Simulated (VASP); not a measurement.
The system is BC2.

```xyz
6
Lattice="2.9978 0.0000 0.0000 0.0000 2.9978 0.0000 0.0000 0.0000 3.2680" Properties=species:S:1:pos:R:3 pbc="T T T"
B     1.4989    1.4989    2.4510
B     1.4989    1.4989    0.8170
C     1.4989    0.0000    2.3115
C     0.0000    1.4989    2.5906
C     0.0000    1.4989    0.6774
C     1.4989    0.0000    0.9566
```

The cell was generated, and may not be a known phase.

- Program: VASP 6.6.1
- Task: relaxation of cell and atoms
- Functional: PBE
- Potentials or basis: VASP PAW PBE potentials, release 64 (B_h, C_h)
- Cutoff: 1300 eV
- k mesh: 6 × 6 × 6
- Occupations: gaussian, width 0.1 eV
- Spin: no spin polarisation

At the start: pressure 172.7 GPa; volume 4.89 Å³/atom.

Problem. How do energy, volume and symmetry change on relaxing?

Solution. Over 39 steps the energy falls by 2278.0 meV/atom and the volume is 7.62 Å³/atom (+55.7 %); space group P4_2/mmc (No. 131, to 0.1 Å) before and after.

Step by step:
| step | energy change (eV) | largest force (eV/Å) | pressure (GPa) | volume (Å³) |
| --- | --- | --- | --- | --- |
| 1 | 0.0000 | 0.3497 | 172.71 | 29.37 |
| 2 | -3.9978 | 4.0855 | -38.38 | 57.74 |
| 3 | -5.9040 | 4.6615 | -4.85 | 43.61 |
| 4 | -8.2677 | 3.7143 | 8.74 | 47.70 |
| 5 | -8.3694 | 1.2561 | 3.44 | 47.15 |
| 6 | -10.4151 | 0.1342 | -5.58 | 50.53 |
| 7 | -7.5419 | 23.3450 | -0.69 | 55.68 |
| 8 | -10.7181 | 10.4989 | 10.37 | 52.91 |
| 9 | -9.0645 | 21.8661 | 13.02 | 54.87 |
| 10 | -10.1766 | 15.9018 | 14.83 | 53.92 |
| 11 | -10.3820 | 15.2160 | 11.64 | 54.23 |
| 12 | -10.8424 | 13.3437 | 2.66 | 55.13 |
| 13 | -11.0912 | 10.8478 | -13.64 | 56.80 |
| 14 | -11.1024 | 11.1068 | -11.72 | 56.60 |
| 15 | -11.3062 | 10.2579 | -11.78 | 56.38 |
| 16 | -11.8032 | 7.8897 | -11.78 | 55.71 |
| 17 | -12.3673 | 4.1884 | -11.26 | 54.34 |
| 18 | -12.4373 | 0.3912 | -8.21 | 51.52 |
| 19 | -12.5048 | 1.3699 | -9.07 | 52.41 |
| 20 | -12.5083 | 1.5777 | -9.22 | 52.58 |
| 21 | -12.5601 | 1.3309 | -9.96 | 52.56 |
| 22 | -12.6940 | 0.6587 | -12.10 | 52.48 |
| 23 | -12.9024 | 0.2965 | -16.07 | 52.30 |
| 24 | -13.1463 | 1.5684 | -23.94 | 51.75 |
| 25 | -13.2814 | 1.3748 | -22.35 | 50.90 |
| 26 | -13.4368 | 0.7668 | -19.33 | 49.40 |
| 27 | -13.3057 | 0.9808 | -12.33 | 46.36 |
| 28 | -13.4647 | 0.3549 | -17.66 | 48.65 |
| 29 | -13.5647 | 0.2380 | -12.40 | 47.99 |
| 30 | -13.6173 | 1.0906 | -5.24 | 47.17 |
| 31 | -13.6180 | 1.2072 | -4.31 | 47.06 |
| 32 | -13.6553 | 0.3921 | -2.73 | 46.56 |
| 33 | -13.6621 | 0.1302 | -1.55 | 46.22 |
| 34 | -13.6621 | 0.1045 | -1.61 | 46.23 |
| 35 | -13.6639 | 0.0554 | -1.04 | 46.12 |
| 36 | -13.6664 | 0.0915 | 0.72 | 45.78 |
| 37 | -13.6677 | 0.0609 | 0.35 | 45.73 |
| 38 | -13.6677 | 0.0942 | 0.27 | 45.72 |
| 39 | -13.6680 | 0.0397 | 0.18 | 45.73 |

Final structure:
```xyz
6
Lattice="2.6980 0.0000 0.0000 0.0000 2.6980 0.0000 0.0000 0.0000 6.2818" Properties=species:S:1:pos:R:3 pbc="T T T"
B     1.3490    1.3490    4.7114
B     1.3490    1.3490    1.5705
C     1.3490    0.0000    3.8048
C     0.0000    1.3490    5.6180
C     0.0000    1.3490    0.6639
C     1.3490    0.0000    2.4771
```

Caveat: the volume moved by over 15 % at a fixed basis, so the end points are rough.

Time and hardware: the PBE cell relaxation behind this (6 atoms in its input) needed 18 min of wall time on one MPI rank of Intel Xeon Platinum 8259CL (Skylake/Cascade Lake). Launch command: `mpirun -np 1 vasp_std > vasp.out`. The host was shared with other jobs, which can slow a run.
